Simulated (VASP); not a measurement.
# NbAgAs2 (P4/mmm) in VASP: single point with PBE

Aim: the single point of NbAgAs2 with PBE.

All numbers are computed with VASP 6.6.1; they aren't measurements. Logs are shortened: lines on timing, memory, paths and dates and some standing lists are left out, and cuts for length are marked.

## 1. The cell of the first run

It takes space group P4/mmm (No. 123, tetragonal). Conventional cell: a = 3.393 Å, b = 3.393 Å, c = 6.230 Å, α = 90.00°, β = 90.00°, γ = 90.00°. Nb (site symmetry 4/mmm) has 8 As at 2.77 Å and 2 Ag at 3.12 Å and 4 Nb at 3.39 Å within 3.6 Å. Ag (site symmetry 4/mmm) has 8 As at 2.96 Å and 2 Nb at 3.12 Å and 4 Ag at 3.39 Å within 3.9 Å. As (site symmetry 4mm) has 6 As at 2.76 to 3.47 Å and 4 Nb at 2.77 Å and 4 Ag at 2.96 Å within 3.6 Å.

The cell was built from a structure type or drawn by symmetry, and may not be a known phase.

## 2. Single point, PBE

INCAR reads:

```
SYSTEM = NbAgAs2
PREC = Accurate
ENCUT = 520
EDIFF = 1E-6
ISMEAR = 0
SIGMA = 0.1
LREAL = .FALSE.
LASPH = .TRUE.
NELM = 100
ALGO = Fast
ISIF = 2
LWAVE = .FALSE.
LCHARG = .TRUE.
GGA = PE
LELF = .TRUE.
LVHAR = .TRUE.
NBANDS = 25
```

KPOINTS reads:

```
Automatic mesh
0
G
  14 14 8
  0 0 0
```

POSCAR reads:

```
NbAgAs2
1.0
    3.3927493846      0.0000000000      0.0000000000
    0.0000000000      3.3927493846      0.0000000000
    0.0000000000      0.0000000000      6.2302966429
Nb Ag As
1 1 2
Direct
    0.0000000000      0.0000000000      0.5000000000
    0.0000000000      0.0000000000      0.0000000000
    0.5000000000      0.5000000000      0.2788666066
    0.5000000000      0.5000000000      0.7211333934
```

Potentials or basis: VASP PAW PBE potentials, release 64 (Nb_sv, Ag, As).

The run is started by

```console
$ cat potpaw_PBE.64/Nb_sv/POTCAR potpaw_PBE.64/Ag/POTCAR potpaw_PBE.64/As/POTCAR > POTCAR
$ mpirun -np 1 vasp_std > vasp.out
```

OUTCAR:

```text
SYSTEM = NbAgAs2
   PREC = Accurate
   ENCUT = 520
   EDIFF = 1E-6
   ISMEAR = 0
   LREAL = .FALSE.
   LASPH = .TRUE.
   NELM = 100
   ISIF = 2
   GGA = PE

 ion  position               nearest neighbor table
   1  0.000  0.000  0.500-   3 2.77   4 2.77   3 2.77   4 2.77   3 2.77   4 2.77   3 2.77   4 2.77
                             2 3.12   2 3.12
   2  0.000  0.000  0.000-   3 2.96   4 2.96   3 2.96   4 2.96   3 2.96   4 2.96   3 2.96   4 2.96
                             1 3.12   1 3.12
   3  0.500  0.500  0.279-   4 2.76   1 2.77   1 2.77   1 2.77   1 2.77   2 2.96   2 2.96   2 2.96
                             2 2.96
   4  0.500  0.500  0.721-   3 2.76   1 2.77   1 2.77   1 2.77   1 2.77   2 2.96   2 2.96   2 2.96
                             2 2.96

  LATTYP: Found a simple tetragonal cell.
 ALAT       =     3.3927493846
 C/A-ratio  =     1.8363562812

  Lattice vectors:

 A1 = (   3.3927493846,   0.0000000000,   0.0000000000)
 A2 = (   0.0000000000,   3.3927493846,   0.0000000000)
 A3 = (   0.0000000000,   0.0000000000,   6.2302966429)

Analysis of symmetry for initial positions (statically):
=====================================================================
 Subroutine PRICEL returns:
 Original cell was already a primitive cell.

 Routine SETGRP: Setting up the symmetry group for a
 simple tetragonal supercell.

 Subroutine GETGRP returns: Found 16 space group operations
 (whereof 16 operations were pure point group operations)
 out of a pool of 16 trial point group operations.

The static configuration has the point symmetry D_4h.

Analysis of symmetry for dynamics (positions and initial velocities):
=====================================================================
 Subroutine PRICEL returns:
 Original cell was already a primitive cell.

 Routine SETGRP: Setting up the symmetry group for a
 simple tetragonal supercell.

 Subroutine GETGRP returns: Found 16 space group operations
 (whereof 16 operations were pure point group operations)
 out of a pool of 16 trial point group operations.

The dynamic configuration has the point symmetry D_4h.

 Subroutine INISYM returns: Found 16 space group operations
 (whereof 16 operations are pure point group operations),
 and found     1 'primitive' translations

----------------------------------------------------------------------------------------

                                     Primitive cell

  volume of cell :      71.7154

  direct lattice vectors                    reciprocal lattice vectors
     3.392749385  0.000000000  0.000000000     0.294746203  0.000000000  0.000000000
[... 93 lines left out ...]
   NSW    =      0    number of steps for IOM
   IBRION =     -1    ionic relax: 0-MD 1-quasi-New 2-CG
   NFREE  =      0    steps in history (QN), initial steepest desc. (CG)
   ISIF   =      2    stress and relaxation
   ISYM   =      2    0-nonsym 1-usesym 2-fastsym
   POTIM  = 0.5000    time-step for ionic-motion
   TEBEG  =    0.0;   TEEND  =   0.0 temperature during run
   PSTRESS=    0.0 pullay stress
   NELECT =      34.0000    total number of electrons
   NUPDOWN=      -1.0000    fix difference up-down
   EMIN   =  10.00;   EMAX   =-10.00  energy-range for DOS
   EFERMI =   0.00;   METHOD = LEGACY
   ISMEAR =     0;   SIGMA  =   0.10  broadening in eV -4-tet -1-fermi 0-gaus
   EFERMI_NEDOS =   21; number of points for ismear=-14 and -15
   IALGO  =     68    algorithm
   IMIX   =      4    mixing-type and parameters
     AMIX     =   0.40;   BMIX     =  1.00
     AMIX_MAG =   1.60;   BMIX_MAG =  1.00
  volume/ion in A,a.u.               =      17.93       120.99
  Fermi-wavevector in a.u.,A,eV,Ry     =   1.276528  2.412288 22.171019  1.629524
  Thomas-Fermi vector in A             =   2.409179
   LORBIT       =      0    0 simple, 1 ext, 2 COOP (PROOUT), +10 PAW based schemes
   GGA     = PE    functional components
   LHFCALC =     F    Hartree Fock is set to
   AEXX    =    0.0000 exact exchange contribution
   IVDW    =     0    specifies the selected vdW correction
   LEPSILON=     F    determine dielectric tensor
   LRPA    =     F    only Hartree local field effects (RPA)
 non-spin polarized calculation
 RMM-DIIS sequential band-by-band and
 Gauss-broadening in eV      SIGMA  =   0.10
  energy-cutoff  :      520.00
  volume of cell :       71.72
 maximum number of plane-waves:      1954
 NGX is ok and might be reduce to    28
   NGX = 13   NGY = 13   NGZ = 23

 number of electron      34.0000003 magnetization

 Free energy of the ion-electron system (eV)
  ---------------------------------------------------
  ext. energy  EPLUGINS =         0.00000000
  ---------------------------------------------------
  free energy    TOTEN  =       -22.89177508 eV

  energy without entropy =      -22.88090374  energy(sigma->0) =      -22.88633941

 E-fermi :   8.2995     XC(G=0): -11.5863

 val. band max:        8.2896527869   @ k =   0.3571   0.0000   0.3750
 cond. band min:       8.3039644496   @ k =   0.0000   0.0000   0.1250
 fundamental gap:      0.0143116627
 Fermi energy:         8.2995300063

 k-point     1 :       0.0000    0.0000    0.0000
  band No.  band energies     occupation
      1     -46.7227      2.00000
      2     -22.8040      2.00000
      3     -22.7266      2.00000
      4     -22.7266      2.00000
      5      -4.9104      2.00000
      6      -2.2855      2.00000
[... 661 lines left out ...]
     24      14.3105      0.00000
     25      15.1207      0.00000

 [... further k-points ...]

------------------------ aborting loop because EDIFF is reached ----------------------------------------

  FORCE on cell =-STRESS in cart. coord.  units (eV):
  Direction    XX          YY          ZZ          XY          YZ          ZX
  --------------------------------------------------------------------------------------
  -------------------------------------------------------------------------------------
  Total       -0.0216873     -0.0216873      0.0032965      0.0000000     -0.0000000      0.0000000
  in kB       -0.4845122     -0.4845122      0.0736474      0.0000000     -0.0000000      0.0000000
  external PRESSURE =      -0.2984590 kB  Pullay stress =       0.0000000 kB

 VOLUME and BASIS-vectors are now :
 -----------------------------------------------------------------------------
  energy-cutoff  :      520.00
  volume of cell :       71.72
      direct lattice vectors                 reciprocal lattice vectors
     3.392749385  0.000000000  0.000000000     0.294746203  0.000000000  0.000000000
     0.000000000  3.392749385  0.000000000     0.000000000  0.294746203  0.000000000
     0.000000000  0.000000000  6.230296643     0.000000000  0.000000000  0.160506001

 POSITION                                       TOTAL-FORCE (eV/Angst)
 -----------------------------------------------------------------------------------
      0.00000      0.00000      3.11515         0.000000     -0.000000     -0.000000
      0.00000      0.00000      0.00000         0.000000     -0.000000     -0.000000
      1.69637      1.69637      1.73742         0.000000      0.000000     -0.006617
      1.69637      1.69637      4.49287        -0.000000      0.000000      0.006617
 -----------------------------------------------------------------------------------
    total drift:                               -0.000000     -0.000000      0.000000

  FREE ENERGIE OF THE ION-ELECTRON SYSTEM (eV)
  ---------------------------------------------------
  free  energy   TOTEN  =       -22.8917750838 eV

  energy  without entropy=      -22.8809037378  energy(sigma->0) =      -22.88633941
```

OSZICAR:

```text
N       E                     dE             d eps       ncg     rms          rms(c)
DAV:   1     0.256783886005E+03    0.25678E+03   -0.16836E+04  9128   0.129E+03
DAV:   2    -0.738173118374E+01   -0.26417E+03   -0.25321E+03 10827   0.383E+02
DAV:   3    -0.236772816778E+02   -0.16296E+02   -0.15931E+02 14796   0.756E+01
[... 11 lines left out ...]
RMM:  15    -0.228917653297E+02   -0.12628E-04   -0.10749E-04 15279   0.436E-02    0.261E-02
RMM:  16    -0.228917706417E+02   -0.53120E-05   -0.45157E-05 13730   0.311E-02    0.216E-02
RMM:  17    -0.228917733275E+02   -0.26858E-05   -0.19762E-05 11564   0.196E-02    0.225E-02
RMM:  18    -0.228917746651E+02   -0.13376E-05   -0.89193E-06 10530   0.159E-02    0.207E-02
RMM:  19    -0.228917750838E+02   -0.41871E-06   -0.41629E-06  9081   0.121E-02
   1 F= -.22891775E+02 E0= -.22886339E+02  d E =-.108713E-01
```

stdout:

```text
POSCAR found type information on POSCAR NbAgAs
 POSCAR found :  3 types and       4 ions
 scaLAPACK will be used
 LDA part: xc-table for (Slater+PW92), standard interpolation
 POSCAR, INCAR and KPOINTS ok, starting setup
 FFT: planning ... GRIDC
 FFT: planning ... GRID_SOFT
 FFT: planning ... GRID
 WAVECAR not read
 entering main loop
WARNING in EDDRMM: call to ZHEGV failed, returncode =   6  3      7
WARNING in EDDRMM: call to ZHEGV failed, returncode =   8  4     18
WARNING in EDDRMM: call to ZHEGV failed, returncode =   6  3      8
WARNING in EDDRMM: call to ZHEGV failed, returncode =   8  4     13
WARNING in EDDRMM: call to ZHEGV failed, returncode =   6  3     17
WARNING in EDDRMM: call to ZHEGV failed, returncode =   6  3      8
WARNING in EDDRMM: call to ZHEGV failed, returncode =   8  4     15
WARNING in EDDRMM: call to ZHEGV failed, returncode =   6  3     19
WARNING in EDDRMM: call to ZHEGV failed, returncode =   6  3     23
WARNING in EDDRMM: call to ZHEGV failed, returncode =   8  4     18
```

Run time: 6.9 min. Hardware: 1 thread of Intel Xeon Platinum 8488C (Sapphire Rapids), shared host; peak memory 0.45 GiB.

What came out:

* Free energy: -22.8918 eV
* Pressure: 0.0 GPa
* Largest force: 0.007 eV/Å
* Band gap on the k mesh: zero (bands 17 and 18 overlap by 1.23 eV)

Forces on the atoms (eV/Å):
```
Nb   0.000  0.000  0.000
Ag   0.000  0.000  0.000
As   0.000  0.000 -0.007
As   0.000  0.000  0.007
```
